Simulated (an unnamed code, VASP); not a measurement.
**HfV2N3: VASP beside the unnamed code**

```xyz
6
Lattice="3.9813 0.0000 0.0000 0.0000 3.9813 0.0000 0.0000 0.0000 4.8908" Properties=species:S:1:pos:R:3 pbc="T T T"
Hf    0.0000    0.0000    3.9295
V     1.9907    0.0000    2.6371
V     0.0000    1.9907    2.6371
N     1.9907    0.0000    1.0753
N     0.0000    1.9907    1.0753
N     1.9907    1.9907    0.3760
```

Alike in both runs: task single point; functional PBE; k mesh 4 × 4 × 4; occupations gaussian, width 0.1 eV; collinear spin.

```csv
,VASP,unnamed code
version,VASP 6.6.1,unnamed code
potentials or method,"VASP PAW PBE potentials, release 64 (Hf_pv, V_sv, N)","scalar-relativistic, plane waves, PAW"
plane-wave cutoff (eV),520,420
valence electrons in the cell,51,67
```

|  | VASP | unnamed code | unnamed code less VASP |
| --- | --- | --- | --- |
| gap on the k mesh at the Fermi level (eV) | none | none | - |
| pressure (GPa) | 25.9 | 25.8 | -0.05 |
| traceless stress, the component that is largest in VASP (GPa) | 16.63 | 15.12 | -1.511 |
| rms of the force components (eV/Å) | 3.223 | 3.160 | -0.0627 |
| net moment per atom (μB) | 0.00 | 0.00 | 0.000 |

Atom by atom the forces differ by 0.183 eV/Å (rms over components). A gap of «none» marks a metal or a gap that the smearing closes. VASP's potentials hold 51 valence electrons a cell and the unnamed code's 67, so a difference there can come from the potentials and not from the codes. The unnamed code's warnings: seeded moment not kept.

The k mesh is coarse, so the values compare programs but aren't converged. Spin-orbit coupling is off throughout.

How long it took:

- unnamed code: 53 s of wall time on 1 thread of an Intel Xeon Platinum 8259CL (Skylake/Cascade Lake), started by `dft run input.yaml --threads 1 --pin off --max-ram 2560MiB --backend cpu --events-out ev --progress --plain --runs-dir out`.

Each time is that of a single run on a shared host, so it is rough. A run may also have computed things that aren't shown. The unnamed code was a development build. These times show the scale of the cost.
